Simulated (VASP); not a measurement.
Here is a VASP 6.6.1 calculation.

INCAR

```
SYSTEM = La3AlAs
PREC     = Accurate       ! precision mode
ENCUT    = 520            ! plane-wave cutoff, eV
EDIFF    = 1E-6           ! SCF threshold, eV
ISMEAR   = 0              ! smearing method
SIGMA    = 0.05           ! smearing width, eV
LREAL    = .FALSE.        ! projectors in reciprocal space
LASPH    = .TRUE.         ! aspherical terms in the spheres
NELM     = 80             ! most SCF steps
ALGO     = Normal         ! electronic algorithm
ISIF     = 2              ! what is computed and relaxed
LWAVE    = .FALSE.        ! write WAVECAR
LCHARG   = .FALSE.        ! write CHGCAR
NBANDS   = 28             ! bands
```

The input KPOINTS:

```
regular mesh
0
G
  5 5 5
  0 0 0
```

POSCAR

```
La3AlAs
1.0
    5.5423231558      0.0000000000      0.0000000000
    0.0000000000      5.5423231558      0.0000000000
    0.0000000000      0.0000000000      5.5423231558
Al As La
1 1 3
Direct
    0.0000000000      0.0000000000      0.0000000000
    0.5000000000      0.5000000000      0.5000000000
    0.5000000000      0.5000000000      0.0000000000
    0.0000000000      0.5000000000      0.5000000000
    0.5000000000      0.0000000000      0.5000000000
```

Potentials or basis: VASP PAW LDA potentials, release 64 (Al, As, La).

Run with:

```sh
$ cat potpaw_LDA.64/Al/POTCAR potpaw_LDA.64/As/POTCAR potpaw_LDA.64/La/POTCAR > POTCAR
$ mpirun -np 1 vasp_std > vasp.out
```

(1) Estimate the pressure.

(2) Estimate the band gap on the k mesh.

Results:

(1) 0.9 GPa.

(2) zero (an odd number of electrons rules out a gap without spin polarisation).

Caveat: spin-orbit coupling is left out, which moves the levels of the heavy elements.

Run time: the LDA single point behind this (5 atoms in its input) needed 52 s (wall time) on one MPI rank of Intel Xeon 8481C. The host was shared with other jobs.
